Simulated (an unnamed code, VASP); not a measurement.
## One calculation of BaF2, two programs

```
CELL_PARAMETERS angstrom
2.17177 1.27471 3.58667
-2.24395 1.27471 3.63083
-0.03609 -2.54942 3.60875
ATOMIC_POSITIONS crystal
Ba 0.00000 0.00000 0.00000
F 0.24993 0.24993 0.24993
F 0.75007 0.75007 0.75007
```

Change from the starting cell: strain e5 = -0.02, atoms carried along.

Alike in both runs: task single point; functional PBE; k mesh 10 × 10 × 10; occupations gaussian, width 0.05 eV; no spin polarisation.

|  | VASP | unnamed code |
| --- | --- | --- |
| version | VASP 6.6.1 | unnamed code |
| potentials or method | VASP PAW PBE potentials, release 64 (Ba_sv, F), cutoff 600 eV | scalar-relativistic, plane waves, PAW |
| valence electrons in the cell | 24 | 24 |

VASP gave:

- gap on the k mesh at the Fermi level (eV): 6.65
- least direct gap on the mesh (eV): 6.70
- pressure (GPa): 0.9
- traceless stress, the component that is largest in VASP (GPa): 0.55
- rms of the force components (eV/Å): 0.015

Estimate the unnamed code's values.

gap on the k mesh at the Fermi level (eV): 6.71; least direct gap on the mesh (eV): 6.79; pressure (GPa): 0.0; traceless stress, the component that is largest in VASP (GPa): 0.53; rms of the force components (eV/Å): 0.011.

Atom by atom the forces differ by 0.004 eV/Å (rms over components).

Spin-orbit coupling is off throughout.

Cost of the runs:

- unnamed code: 12 s of wall time on 2 threads of an Arm Neoverse V2, started by `dft run input.yaml --threads 2 --pin off --max-ram 2662MiB --backend cpu --events-out ev --progress --plain --runs-dir out`.

Each run was timed once on a host shared with other jobs, which can slow it. A time includes anything else that the run computed. The unnamed code was a development build. These times show the scale of the cost.
